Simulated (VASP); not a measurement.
A run of VASP 6.6.1 is set up as follows.

INCAR

```
SYSTEM = ScSi2
PREC = Accurate
ENCUT = 500
EDIFF = 1E-6
ISMEAR = 0
SIGMA = 0.1
LREAL = .False.
LASPH = .True.
NELM = 120
ALGO = Normal
ISIF = 2
LWAVE = .False.
LCHARG = .False.
GGA = PE
NBANDS = 16
GGA_COMPAT = .False.
```

Contents of KPOINTS:

```
Automatic mesh
0
Gamma
  6 6 6
  0 0 0
```

Contents of POSCAR:

```
ScSi2
1.0
    3.6599987106      0.0000000000      0.0000000000
   -1.8299993553      3.1696518612      0.0000000000
    0.0000000000      0.0000000000      3.8700000000
Sc Si
1 2
Direct
    0.0000000000      0.0000000000      0.0000000000
    0.3333333333      0.6666666667      0.5000000000
    0.6666666667      0.3333333333      0.5000000000
```

Potentials or basis: VASP PAW PBE potentials, release 64 (Sc_sv, Si).

Launch:

```bash
$ cat potpaw_PBE.64/Sc_sv/POTCAR potpaw_PBE.64/Si/POTCAR > POTCAR
$ mpirun -np 1 vasp_std > vasp.out
```

Q: Predict the band gap on the k mesh.

A: Zero (an odd number of electrons rules out a gap without spin polarisation).

Q: Predict the pressure.

A: 25.2 GPa.

Stress tensor (GPa, compression positive):
```
37.06  0.00  0.00
 0.00 37.06  0.00
 0.00  0.00  1.37
```

Caveat: the stress differs along the axes, from 1 to 37 GPa; an odd number of electrons without spin polarisation forces a metal; a magnetic or distorted state may lie lower.

Run time: the PBE single point behind this (3 atoms in its input) needed 25 s on one MPI rank of Intel Xeon 8259CL. The host was shared with other jobs.
